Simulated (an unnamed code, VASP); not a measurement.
## One calculation of Ti, two programs

Contents of INCAR:

```
SYSTEM = Ti
  PREC = Accurate
  ENCUT = 500
  EDIFF = 1E-7
  ISMEAR = -1
  SIGMA = 0.05
  LREAL = .False.
  LASPH = .True.
  NELM = 120
  ALGO = Normal
  ISIF = 3
  LWAVE = .False.
  LCHARG = .False.
  GGA = CA
  IBRION = 2
  NSW = 60
  EDIFFG = -0.03
  GGA_COMPAT = .False.
  NELMIN = 4
```

KPOINTS

```
regular mesh
0
Gamma
  15 15 15
  0 0 0
```

The input POSCAR:

```
Ti
1.0
    0.0000000000      2.0300000000      2.0300000000
    2.0300000000      0.0000000000      2.0300000000
    2.0300000000      2.0300000000      0.0000000000
Ti
1
Direct
    0.0000000000      0.0000000000      0.0000000000
```

Input for the unnamed code:

```yaml
crystal:
  lattice:
    bravais: fcc
    a: 4.06
  space_group: 225
  atoms:
    - { symbol: Ti, position: [0.0, 0.0, 0.0] }
  reduce_to_primitive: true
kpoints:
  mp_grid:
    grid: [15, 15, 15]
hamiltonian:
  xc: lda
  dispersion: none
scf:
  occupations:
    method: fermi_dirac
    width: 0.05
relax:
  f_tol: 0.03
  max_steps: 40
  cell: {}
```

Alike in both runs: task relaxation of cell and atoms; functional LDA; k mesh 15 × 15 × 15; occupations fermi-dirac, width 0.05 eV; no spin polarisation.

|  | VASP | unnamed code |
| --- | --- | --- |
| version | VASP 6.6.1 | unnamed code |
| potentials or method | VASP PAW LDA potentials, release 64 (Ti_sv), cutoff 500 eV | plane waves, PAW |
| valence electrons in the cell | 12 | 12 |

|  | VASP | unnamed code | unnamed code less VASP |
| --- | --- | --- | --- |
| relaxed volume (Å³/atom) | 16.01 | 16.04 | +0.026 |
| relaxed length of the cell vector where the two differ most in proportion (Å) | 2.829 | 2.831 | +0.0015 |

LDA's correlation is that of Perdew and Zunger in VASP and of Perdew and Wang (1992) in the unnamed code.
